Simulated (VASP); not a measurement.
# CaHg (Pm-3m) in VASP: a series of runs

CaHg is run at these levels: LDA; tasks: single point, relaxation of cell and atoms.

All numbers are computed with VASP 6.6.1; they aren't measurements. Logs are shortened: lines on timing, memory, paths and dates and some standing lists are left out, and cuts for length are marked.

**1. The cell of the first run**

It takes space group Pm-3m (No. 221, cubic). Conventional cell: a = 3.755 Å, b = 3.755 Å, c = 3.755 Å, α = 90.00°, β = 90.00°, γ = 90.00°. Within 4.3 Å of Ca (site symmetry m-3m) lie 8 Hg at 3.25 Å and 6 Ca at 3.75 Å. Hg (site symmetry m-3m) has 8 Ca at 3.25 Å and 6 Hg at 3.75 Å within 4.3 Å.

**2. Single point, LDA**

Contents of INCAR:

```
SYSTEM = CaHg
PREC     = Accurate       ! precision mode
ENCUT    = 500            ! plane-wave cutoff, eV
EDIFF    = 1E-6           ! SCF threshold, eV
ISMEAR   = 0              ! smearing method
SIGMA    = 0.1            ! smearing width, eV
LREAL    = .False.        ! projectors in reciprocal space
LASPH    = .True.         ! aspherical terms in the spheres
NELM     = 120            ! most SCF steps
ALGO     = Normal         ! electronic algorithm
ISIF     = 2              ! what is computed and relaxed
LWAVE    = .False.        ! write WAVECAR
LCHARG   = .False.        ! write CHGCAR
NBANDS   = 18             ! bands
GGA_COMPAT= .False.
```

Contents of KPOINTS:

```
Automatic mesh
0
Gamma
  6 6 6
  0 0 0
```

Contents of POSCAR:

```
CaHg
1.0
    3.7546546800      0.0000000000      0.0000000000
    0.0000000000      3.7546546800      0.0000000000
    0.0000000000      0.0000000000      3.7546546800
Ca Hg
1 1
Direct
    0.0000000000      0.0000000000      0.0000000000
    0.5000000000      0.5000000000      0.5000000000
```

Potentials or basis: VASP PAW LDA potentials, release 64 (Ca_sv, Hg).

Run with:

```console
$ cat potpaw_LDA.64/Ca_sv/POTCAR potpaw_LDA.64/Hg/POTCAR > POTCAR
$ mpirun -np 1 vasp_std > vasp.out
```

OUTCAR:

```text
SYSTEM = CaHg
   PREC = Accurate
   ENCUT = 500
   EDIFF = 1E-6
   ISMEAR = 0
   LREAL = .False.
   LASPH = .True.
   NELM = 120
   ISIF = 2

 ion  position               nearest neighbor table
   1  0.000  0.000  0.000-   2 3.25   2 3.25   2 3.25   2 3.25   2 3.25   2 3.25   2 3.25   2 3.25

   2  0.500  0.500  0.500-   1 3.25   1 3.25   1 3.25   1 3.25   1 3.25   1 3.25   1 3.25   1 3.25

  LATTYP: Found a simple cubic cell.
 ALAT       =     3.7546546800

  Lattice vectors:

 A1 = (   3.7546546800,   0.0000000000,   0.0000000000)
 A2 = (   0.0000000000,   3.7546546800,   0.0000000000)
 A3 = (   0.0000000000,   0.0000000000,   3.7546546800)

Analysis of symmetry for initial positions (statically):
=====================================================================
 Subroutine PRICEL returns:
 Original cell was already a primitive cell.

 Routine SETGRP: Setting up the symmetry group for a
 simple cubic supercell.

 Subroutine GETGRP returns: Found 48 space group operations
 (whereof 48 operations were pure point group operations)
 out of a pool of 48 trial point group operations.

The static configuration has the point symmetry O_h .

Analysis of symmetry for dynamics (positions and initial velocities):
=====================================================================
 Subroutine PRICEL returns:
 Original cell was already a primitive cell.

 Routine SETGRP: Setting up the symmetry group for a
 simple cubic supercell.

 Subroutine GETGRP returns: Found 48 space group operations
 (whereof 48 operations were pure point group operations)
 out of a pool of 48 trial point group operations.

The dynamic configuration has the point symmetry O_h .

 Subroutine INISYM returns: Found 48 space group operations
 (whereof 48 operations are pure point group operations),
 and found     1 'primitive' translations

----------------------------------------------------------------------------------------

                                     Primitive cell

  volume of cell :      52.9310

  direct lattice vectors                    reciprocal lattice vectors
     3.754654680  0.000000000  0.000000000     0.266336078  0.000000000  0.000000000
     0.000000000  3.754654680  0.000000000     0.000000000  0.266336078  0.000000000
     0.000000000  0.000000000  3.754654680     0.000000000  0.000000000  0.266336078

  length of vectors
     3.754654680  3.754654680  3.754654680     0.266336078  0.266336078  0.266336078

[... 74 lines left out ...]
   NELM   =    120;   NELMIN=  2; NELMDL= -5     # of ELM steps
   EDIFF  = 0.1E-05   stopping-criterion for ELM
   LREAL  =      F    real-space projection
   EDIFFG = 0.1E-04   stopping-criterion for IOM
   NSW    =      0    number of steps for IOM
   IBRION =     -1    ionic relax: 0-MD 1-quasi-New 2-CG
   NFREE  =      0    steps in history (QN), initial steepest desc. (CG)
   ISIF   =      2    stress and relaxation
   ISYM   =      2    0-nonsym 1-usesym 2-fastsym
   POTIM  = 0.5000    time-step for ionic-motion
   TEBEG  =    0.0;   TEEND  =   0.0 temperature during run
   PSTRESS=    0.0 pullay stress
   NELECT =      22.0000    total number of electrons
   NUPDOWN=      -1.0000    fix difference up-down
   EMIN   =  10.00;   EMAX   =-10.00  energy-range for DOS
   EFERMI =   0.00;   METHOD = LEGACY
   ISMEAR =     0;   SIGMA  =   0.10  broadening in eV -4-tet -1-fermi 0-gaus
   EFERMI_NEDOS =   21; number of points for ismear=-14 and -15
   IALGO  =     38    algorithm
   IMIX   =      4    mixing-type and parameters
     AMIX     =   0.40;   BMIX     =  1.00
     AMIX_MAG =   1.60;   BMIX_MAG =  1.00
  volume/ion in A,a.u.               =      26.47       178.60
  Fermi-wavevector in a.u.,A,eV,Ry     =   1.221741  2.308755 20.308742  1.492650
  Thomas-Fermi vector in A             =   2.356912
   LORBIT       =      0    0 simple, 1 ext, 2 COOP (PROOUT), +10 PAW based schemes
   GGA     = CA    functional components
   LHFCALC =     F    Hartree Fock is set to
   AEXX    =    0.0000 exact exchange contribution
   IVDW    =     0    specifies the selected vdW correction
   LEPSILON=     F    determine dielectric tensor
   LRPA    =     F    only Hartree local field effects (RPA)
 non-spin polarized calculation
 Gauss-broadening in eV      SIGMA  =   0.10
  energy-cutoff  :      500.00
  volume of cell :       52.93
 maximum number of plane-waves:      1376
 NGX is ok and might be reduce to    28

 number of electron      22.0000000 magnetization

 Free energy of the ion-electron system (eV)
  ---------------------------------------------------
  ext. energy  EPLUGINS =         0.00000000
  ---------------------------------------------------
  free energy    TOTEN  =        -4.47115783 eV

  energy without entropy =       -4.45814486  energy(sigma->0) =       -4.46465135

 E-fermi :   3.0489     XC(G=0): -10.0978

 val. band max:        3.0327155907   @ k =   0.5000   0.3333   0.3333
 cond. band min:       3.0720652147   @ k =   0.3333   0.3333   0.3333
 fundamental gap:      0.0393496240
 Fermi energy:         3.0489057270

 k-point     1 :       0.0000    0.0000    0.0000
  band No.  band energies     occupation
      1     -37.7675      2.00000
      2     -19.0306      2.00000
      3     -19.0306      2.00000
      4     -19.0306      2.00000
      5      -4.4301      2.00000
      6      -4.4301      2.00000
[... 397 lines left out ...]
      5      -4.2802      2.00000
      6      -4.2802      2.00000
[... 10 lines left out ...]
     17       8.1637      0.00000
     18       8.1637      0.00000

------------------------ aborting loop because EDIFF is reached ----------------------------------------

  FORCE on cell =-STRESS in cart. coord.  units (eV):
  Direction    XX          YY          ZZ          XY          YZ          ZX
  --------------------------------------------------------------------------------------
  -------------------------------------------------------------------------------------
  Total       -0.9120588     -0.9120588     -0.9120588      0.0000000      0.0000000      0.0000000
  in kB      -27.6072681    -27.6072681    -27.6072681      0.0000000      0.0000000      0.0000000
  external PRESSURE =     -27.6072681 kB  Pullay stress =       0.0000000 kB

 VOLUME and BASIS-vectors are now :
 -----------------------------------------------------------------------------
  energy-cutoff  :      500.00
  volume of cell :       52.93
      direct lattice vectors                 reciprocal lattice vectors
     3.754654680  0.000000000  0.000000000     0.266336078  0.000000000  0.000000000
     0.000000000  3.754654680  0.000000000     0.000000000  0.266336078  0.000000000
     0.000000000  0.000000000  3.754654680     0.000000000  0.000000000  0.266336078

 POSITION                                       TOTAL-FORCE (eV/Angst)
 -----------------------------------------------------------------------------------
      0.00000      0.00000      0.00000         0.000000      0.000000      0.000000
      1.87733      1.87733      1.87733         0.000000      0.000000      0.000000
 -----------------------------------------------------------------------------------
    total drift:                                0.000000      0.000000      0.000000

  FREE ENERGIE OF THE ION-ELECTRON SYSTEM (eV)
  ---------------------------------------------------
  free  energy   TOTEN  =        -4.4711578322 eV

  energy  without entropy=       -4.4581448579  energy(sigma->0) =       -4.46465135
```

stdout:

```text
POSCAR found type information on POSCAR CaHg
 POSCAR found :  2 types and       2 ions
 scaLAPACK will be used
 LDA part: xc-table for (Slater(with rela. corr.)+CA(PZ))
 , standard interpolation
 POSCAR, INCAR and KPOINTS ok, starting setup
 FFT: planning ... GRIDC
 FFT: planning ... GRID_SOFT
 FFT: planning ... GRID
 WAVECAR not read
 entering main loop
```

It used 10 s of CPU time on 1 thread of Intel Xeon 8481C, with other jobs on the host.

Results:

- Free energy: -4.4712 eV
- Pressure: -2.8 GPa
- Band gap on the k mesh: zero (bands 11 and 12 overlap by 2.46 eV)

Caveat: spin-orbit coupling is left out, which moves the levels of the heavy elements.

**3. Relaxation of cell and atoms, LDA**

Contents of INCAR:

```
PREC = Accurate ; ENCUT = 500
EDIFF = 1E-7 ; ISMEAR = 0
SIGMA = 0.1 ; LREAL = False
LASPH = True ; NELM = 120
ALGO = Normal ; ISIF = 3
LWAVE = False ; LCHARG = False
IBRION = 2 ; NSW = 100
EDIFFG = -0.005 ; GGA_COMPAT = False
NELMIN = 4
```

Contents of KPOINTS:

```
regular mesh
0
Gamma
  12 12 12
```

POSCAR is that of step 2.

Potentials or basis: VASP PAW LDA potentials, release 64 (Ca_sv, Hg).

Run with:

```console
$ cat potpaw_LDA.64/Ca_sv/POTCAR potpaw_LDA.64/Hg/POTCAR > POTCAR
$ mpirun -np 1 vasp_std > vasp.out
```

OUTCAR:

```text
PREC = Accurate
   ENCUT = 500
   EDIFF = 1E-7
   ISMEAR = 0
   LREAL = False
   LASPH = True
   NELM = 120
   ISIF = 3
   IBRION = 2
   NSW = 100
   EDIFFG = -0.005
   NELMIN = 4

 ion  position               nearest neighbor table
   1  0.000  0.000  0.000-   2 3.25   2 3.25   2 3.25   2 3.25   2 3.25   2 3.25   2 3.25   2 3.25

   2  0.500  0.500  0.500-   1 3.25   1 3.25   1 3.25   1 3.25   1 3.25   1 3.25   1 3.25   1 3.25

  LATTYP: Found a simple cubic cell.
 ALAT       =     3.7546546800

  Lattice vectors:

 A1 = (   3.7546546800,   0.0000000000,   0.0000000000)
 A2 = (   0.0000000000,   3.7546546800,   0.0000000000)
 A3 = (   0.0000000000,   0.0000000000,   3.7546546800)

Analysis of symmetry for initial positions (statically):
=====================================================================
 Subroutine PRICEL returns:
 Original cell was already a primitive cell.

 Routine SETGRP: Setting up the symmetry group for a
 simple cubic supercell.

 Subroutine GETGRP returns: Found 48 space group operations
 (whereof 48 operations were pure point group operations)
 out of a pool of 48 trial point group operations.

The static configuration has the point symmetry O_h .

Analysis of symmetry for dynamics (positions and initial velocities):
=====================================================================
 Subroutine PRICEL returns:
 Original cell was already a primitive cell.

 Routine SETGRP: Setting up the symmetry group for a
 simple cubic supercell.

 Subroutine GETGRP returns: Found 48 space group operations
 (whereof 48 operations were pure point group operations)
 out of a pool of 48 trial point group operations.

The dynamic configuration has the point symmetry O_h .

 Subroutine INISYM returns: Found 48 space group operations
 (whereof 48 operations are pure point group operations),
[... 175 lines left out ...]
  ---------------------------------------------------
  free  energy   TOTEN  =        -4.4893331655 eV

  energy  without entropy=       -4.4827125306  energy(sigma->0) =       -4.48602285

--------------------------------------- Ionic step        2  -------------------------------------------

 number of electron      22.0000000 magnetization

 Free energy of the ion-electron system (eV)
  ---------------------------------------------------
  ext. energy  EPLUGINS =         0.00000000
  ---------------------------------------------------
  free energy    TOTEN  =        -4.53008682 eV

  energy without entropy =       -4.52449269  energy(sigma->0) =       -4.52728976

 E-fermi :   3.5452     XC(G=0): -10.4490

 val. band max:        3.5425842760   @ k =   0.3333   0.3333   0.2500
 cond. band min:       3.5470978088   @ k =   0.2500   0.0833   0.0000
 fundamental gap:      0.0045135328
 Fermi energy:         3.5452054513

 k-point     1 :       0.0000    0.0000    0.0000
  band No.  band energies     occupation
      1     -37.1184      2.00000
      2     -18.3838      2.00000
      3     -18.3838      2.00000
      4     -18.3838      2.00000
      5      -4.1892      2.00000
      6      -4.1892      2.00000
      7      -4.1479      2.00000
      8      -3.5990      2.00000
      9      -3.5990      2.00000
     10      -3.5990      2.00000
     11       5.2948      0.00000
     12       5.2948      0.00000
     13       8.1382      0.00000
     14       8.1382      0.00000
[... 401 lines left out ...]
      2     -18.5309      2.00000
      3     -18.4948      2.00000
      4     -18.3586      2.00000
      5      -4.0687      2.00000
      6      -4.0297      2.00000
      7      -3.7931      2.00000
      8      -3.7519      2.00000
      9      -3.4322      2.00000
     10      -1.1229      2.00000
     11       2.5270      2.00000
     12       3.8041      0.00025
     13       5.7228      0.00000
     14       6.8962      0.00000
     15       7.5403      0.00000

 [... further k-points ...]

------------------------ aborting loop because EDIFF is reached ----------------------------------------

  FORCE on cell =-STRESS in cart. coord.  units (eV):
  Direction    XX          YY          ZZ          XY          YZ          ZX
  --------------------------------------------------------------------------------------
  -------------------------------------------------------------------------------------
  Total       -0.0049944     -0.0049944     -0.0049944      0.0000000     -0.0000000      0.0000000
  in kB       -0.1630892     -0.1630892     -0.1630892      0.0000000     -0.0000000      0.0000000
  external PRESSURE =      -0.1630892 kB  Pullay stress =       0.0000000 kB

 VOLUME and BASIS-vectors are now :
 -----------------------------------------------------------------------------
  energy-cutoff  :      500.00
  volume of cell :       49.06
      direct lattice vectors                 reciprocal lattice vectors
     3.660918760 -0.000000000 -0.000000000     0.273155474 -0.000000000  0.000000000
     0.000000000  3.660918760  0.000000000     0.000000000  0.273155474 -0.000000000
     0.000000000  0.000000000  3.660918760     0.000000000 -0.000000000  0.273155474

 POSITION                                       TOTAL-FORCE (eV/Angst)
 -----------------------------------------------------------------------------------
      0.00000      0.00000      0.00000        -0.000000     -0.000000      0.000000
      1.83046      1.83046      1.83046         0.000000      0.000000      0.000000
 -----------------------------------------------------------------------------------
    total drift:                                0.000000      0.000000      0.000000

  FREE ENERGIE OF THE ION-ELECTRON SYSTEM (eV)
  ---------------------------------------------------
  free  energy   TOTEN  =        -4.5300868240 eV

  energy  without entropy=       -4.5244926895  energy(sigma->0) =       -4.52728976

 reached required accuracy - stopping structural energy minimisation
```

OSZICAR:

```text
N       E                     dE             d eps       ncg     rms          rms(c)
DAV:   1     0.170354676721E+03    0.17035E+03   -0.11155E+04  2520   0.138E+03
DAV:   2     0.438205031456E+00   -0.16992E+03   -0.16600E+03  2786   0.356E+02
DAV:   3    -0.470599928645E+01   -0.51442E+01   -0.51028E+01  3742   0.655E+01
[... 15 lines left out ...]
DAV:   5    -0.452875007002E+01   -0.32773E-02   -0.90232E-03  3265   0.720E-01    0.257E-01
DAV:   6    -0.453006225591E+01   -0.13122E-02   -0.37653E-03  4026   0.283E-01    0.493E-02
DAV:   7    -0.453008146657E+01   -0.19211E-04   -0.10051E-04  3229   0.854E-02    0.247E-02
DAV:   8    -0.453008680105E+01   -0.53345E-05   -0.19016E-05  3763   0.378E-02    0.328E-03
DAV:   9    -0.453008676498E+01    0.36073E-07   -0.12824E-06  3178   0.112E-02    0.300E-03
DAV:  10    -0.453008682396E+01   -0.58987E-07   -0.18166E-07  2240   0.466E-03
   2 F= -.45300868E+01 E0= -.45272898E+01  d E =-.407537E-01
```

Wall time 1.8 min (1 thread of Intel Xeon 8481C, shared host); peak memory 0.2 GiB.

Results:

```yaml
Free_energy: -4.5301 eV
Relaxed_volume: 24.53 Å³/atom
Relaxed_cell: a = 3.661 Å, b = 3.661 Å, c = 3.661 Å, α = 90.00°, β = 90.00°, γ = 90.00°
Space_group_after_relaxing_to_0.1_Å: Pm-3m (No. 221)
Energy_gained_by_relaxing: 20.4 meV/atom
Ionic_steps: 2
Pressure_after_relaxing: 0.0 GPa
Band_gap_on_the_k_mesh: zero (bands 11 and 12 overlap by 2.67 eV)
```

The path:
| step | energy change (eV) | largest force (eV/Å) | pressure (GPa) | volume (Å³) |
| --- | --- | --- | --- | --- |
| 1 | 0.0000 | 0.0000 | -3.13 | 52.93 |
| 2 | -0.0408 | 0.0000 | -0.02 | 49.06 |

Final structure:
```yaml
crystal:
  lattice:
    - [3.66092, 0.00000, 0.00000]
    - [0.00000, 3.66092, 0.00000]
    - [0.00000, 0.00000, 3.66092]
  atoms:
    - { symbol: Ca, position: [0.00000, 0.00000, 0.00000] }
    - { symbol: Hg, position: [0.50000, 0.50000, 0.50000] }
```

Caveat: spin-orbit coupling is left out, which moves the levels of the heavy elements.

The gap in the log of VASP goes by the Fermi energy; the results here count the filled bands.